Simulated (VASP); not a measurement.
The system is SmTa3Cl2.

```
Sm Ta Cl
1.0
     2.89839    1.67338    4.63106
    -2.89839    1.67338    4.63106
     0.00000   -3.34677    4.63106
Sm Ta Cl
1 3 2
Direct
  0.00000 0.00000 0.00000
  0.00000 0.50000 0.00000
  0.50000 0.00000 0.00000
  0.00000 0.00000 0.50000
  0.62453 0.62453 0.62453
  0.37547 0.37547 0.37547
```

The cell was generated, and may not be a known phase.

| Item | Value |
| --- | --- |
| Program | VASP 6.6.1 |
| Task | relaxation of cell and atoms |
| Functional | PBE |
| Potentials or basis | VASP PAW PBE potentials, release 64 (Sm_3, Ta_pv, Cl), 4f in core |
| Cutoff | 500 eV |
| k mesh | 4 × 4 × 4 |
| Occupations | gaussian, width 0.2 eV |
| Spin | no spin polarisation |

At the start: pressure 1.5 GPa; volume 22.46 Å³/atom.

**Question.** Where does the relaxation end?

**Answer.** Over 19 steps the energy falls by 717.2 meV/atom and the volume is 24.45 Å³/atom (+8.9 %); space group R-3m (No. 166, to 0.1 Å) before and after.

Step by step:
| step | energy change (eV) | largest force (eV/Å) | pressure (GPa) | volume (Å³) |
| --- | --- | --- | --- | --- |
| 1 | 0.0000 | 0.4857 | 1.47 | 134.77 |
| 2 | -1.0487 | 0.2244 | 0.56 | 138.23 |
| 3 | -2.3553 | 0.6040 | 4.63 | 142.46 |
| 4 | -2.3201 | 0.5623 | 6.21 | 142.36 |
| 5 | -2.3398 | 0.4908 | -4.80 | 176.17 |
| 6 | -2.5906 | 0.5152 | -0.32 | 158.79 |
| 7 | -2.5908 | 0.5160 | -0.17 | 158.31 |
| 8 | -2.6249 | 0.4640 | -0.14 | 158.02 |
| 9 | -2.7065 | 0.3393 | -0.07 | 157.16 |
| 10 | -2.8186 | 0.2585 | 0.01 | 155.37 |
| 11 | -3.1248 | 0.4963 | -0.35 | 151.62 |
| 12 | -4.2573 | 0.1588 | 2.45 | 143.34 |
| 13 | -4.1594 | 0.5230 | 0.45 | 144.82 |
| 14 | -4.2566 | 0.0563 | 1.84 | 143.68 |
| 15 | -3.8877 | 0.5855 | -6.57 | 162.35 |
| 16 | -4.2948 | 0.1856 | -0.64 | 147.94 |
| 17 | -4.2950 | 0.1778 | -0.50 | 147.69 |
| 18 | -4.2853 | 0.1295 | 0.98 | 145.30 |
| 19 | -4.3031 | 0.0713 | 0.04 | 146.72 |

Final structure:
```
Sm Ta Cl
1.0
     2.73152    1.57704    5.67658
    -2.73152    1.57704    5.67658
     0.00000   -3.15409    5.67658
Sm Ta Cl
1 3 2
Direct
  0.00000 0.00000 0.00000
  0.00000 0.50000 0.00000
  0.50000 0.00000 0.00000
  0.00000 0.00000 0.50000
  0.71057 0.71057 0.71057
  0.28943 0.28943 0.28943
```

Caveat: the run has no spin polarisation; the relaxation stopped at a loose force limit of 0.08 eV/Å, so its end isn't a converged minimum.

Timing: the PBE cell relaxation behind this (6 atoms in its input) took 14 min (wall time) on one MPI rank of Intel Xeon Platinum 8559C (Emerald Rapids). The command was `mpirun -np 1 vasp_std > vasp.out`. The host was shared with other jobs, which can slow a run.
